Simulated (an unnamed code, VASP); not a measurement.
Two plane-wave programs on Br

INCAR

```
SYSTEM = Br
PREC = Accurate ; ENCUT = 600
EDIFF = 1E-6 ; ISMEAR = 0
SIGMA = 0.1 ; LREAL = .FALSE.
LASPH = .TRUE. ; NELM = 60
ALGO = Normal ; ISIF = 3
LWAVE = .FALSE. ; LCHARG = .FALSE.
GGA = PE ; IBRION = 2
NSW = 100 ; EDIFFG = -0.01
```

KPOINTS

```
regular mesh
0
G
  18 18 10
  0 0 0
```

The input POSCAR:

```
Br
1.0
    3.6634720995      0.0000000000      0.0000000000
   -1.8317360498      3.1726599042      0.0000000000
    0.0000000000      0.0000000000      5.9460092332
Br
2
Direct
    0.3333333333      0.6666666667      0.2500000000
    0.6666666667      0.3333333333      0.7500000000
```

Input for the unnamed code:

```yaml
crystal:
  lattice:
    - [3.6634720995, 0.0, 0.0]
    - [-1.8317360498, 3.1726599042, 0.0]
    - [0.0, 0.0, 5.9460092332]
  atoms:
    - { symbol: Br, position: [0.3333333333, 0.6666666667, 0.25] }
    - { symbol: Br, position: [0.6666666667, 0.3333333333, 0.75] }
basis:
  ecutwfc: 420
kpoints:
  mp_grid: { grid: [18, 18, 10] }
hamiltonian:
  xc: pbe
scf:
  occupations: { method: gaussian, width: 0.1 }
output:
  forces: true
  stress: true
  eigenvalues: true
relax:
  adjacent_minimum: "off"
  f_tol: 0.01
  max_steps: 80
  cell: { stress_tol: 0.05 }
```

Alike in both runs: task relaxation of cell and atoms; functional PBE; k mesh 18 × 18 × 10; occupations gaussian, width 0.1 eV; no spin polarisation.

|  | VASP | unnamed code |
| --- | --- | --- |
| version | VASP 6.6.1 | unnamed code |
| potentials or method | VASP PAW PBE potentials, release 64 (Br) | scalar-relativistic, plane waves, PAW |
| plane-wave cutoff (eV) | 600 | 420 |
| valence electrons in the cell | 14 | 14 |

The unnamed code gave:

| Item | Value |
| --- | --- |
| gap on the k mesh at the Fermi level, each at its own relaxed structure (eV) | none |
| relaxed volume (Å³/atom) | 28.76 |
| relaxed length of the cell vector where the two differ most in proportion (Å) | 3.937 |

Task: Which values does VASP return?

Result: gap on the k mesh at the Fermi level, each at its own relaxed structure (eV): none; relaxed volume (Å³/atom): 28.71; relaxed length of the cell vector where the two differ most in proportion (Å): 3.932.

A gap of «none» marks a metal or a gap that the smearing closes.

Noted on VASP's run: the volume moved by over 15 %.
